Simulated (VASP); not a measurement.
# IClO: single point with PBEsol

IClO:

```
CELL_PARAMETERS angstrom
4.03380 0.00000 0.00000
0.00000 3.59745 0.00000
0.00000 0.00000 8.61654
ATOMIC_POSITIONS crystal
I 0.00000 0.50000 0.11300
I 0.50000 0.00000 0.88700
O 0.00000 0.00000 0.98000
O 0.50000 0.50000 0.02000
Cl 0.00000 0.00000 0.33600
Cl 0.50000 0.50000 0.66400
```

| Quantity | Value |
| --- | --- |
| Program | VASP 6.6.1 |
| Task | single point |
| Functional | PBEsol |
| Potentials or basis | VASP PAW PBE potentials, release 64 (I, O, Cl) |
| Cutoff | 520 eV |
| k mesh | 6 × 7 × 3 |
| Occupations | methfessel-paxton, width 0.0139 eV |
| Spin | no spin polarisation |
| Dipole correction | no |
| k mesh for the DOS | 9 × 11 × 5 |
| Occupations for the DOS | tetrahedron |
| Further INCAR settings | ALGO = Normal; EDIFF = 1e-06 |

The valence electrons inside the program's atomic spheres are I 4.13; O 4.99; Cl 5.05.

Levels at points of the mesh, in eV from the Fermi level:
```csv
k point,band 17,band 18,band 19,band 20,band 21,band 22,band 23,band 24
"(0.00, 0.00, 0.00)",-3.39,-3.39,-1.36,-1.12,-0.17,-0.02,1.96,1.99
```

Wall time 5.1 min on 1 thread of Intel Xeon 8481C, with other jobs on the host, peak memory 0.38 GiB.

Caveat: spin-orbit coupling is left out, which moves the levels of the heavy elements.
